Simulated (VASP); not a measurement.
The system is MoS2.

```xyz
3
Lattice="1.5800 0.9122 6.1500 -1.5800 0.9122 6.1500 0.0000 -1.8244 6.1500" Properties=species:S:1:pos:R:3 pbc="T T T"
Mo    0.0000    0.0000    0.0000
S     0.0000    0.0000    7.6936
S     0.0000    0.0000    4.6125
```

Base run:

```yaml
Program: VASP 6.6.1
Functional: PBEsol
Potentials_or_basis: VASP PAW PBE potentials, release 64 (Mo_sv, S)
Cutoff: 520 eV
k_mesh: 10 × 10 × 10
Occupations: fermi-dirac, width 0.05 eV
Spin: no spin polarisation
Hubbard_terms: Mo d U = 8.0 eV
```

Its results: band gap on the k mesh 0.97 eV (least direct gap 1.68 eV); pressure 5.9 GPa; largest force 0.867 eV/Å.

Problem. After a change of settings the same cell gave: band gap on the k mesh 0.93 eV (least direct gap 1.94 eV); pressure 1.5 GPa; largest force 0.392 eV/Å. Which change was it?
A. hubbard terms from Mo d U = 8.0 eV to Mo d U = 6.0 eV
B. hubbard terms from Mo d U = 8.0 eV to Mo d U = 4.0 eV; further incar settings from ALGO = Normal; EDIFF = 1e-06; NBANDS = 20 to ALGO = Normal; EDIFF = 1e-07; NBANDS = 20
C. hubbard terms from Mo d U = 8.0 eV to Mo d U = 2.0 eV

Solution. C.

Caveats: the PAW data sets were made with another functional, which shifts forces and pressure a little; the cell stands under pressure (at least some runs).

Time and hardware: 4 timed runs behind this (PBEsol+U single point; inputs of 3 atoms) took 2.9 to 4.4 min of wall time each, on one MPI rank of Intel Xeon 6975P-C (Granite Rapids). Launch command: `mpirun -np 1 vasp_std > vasp.out`. The hosts were shared, so the times are rough.
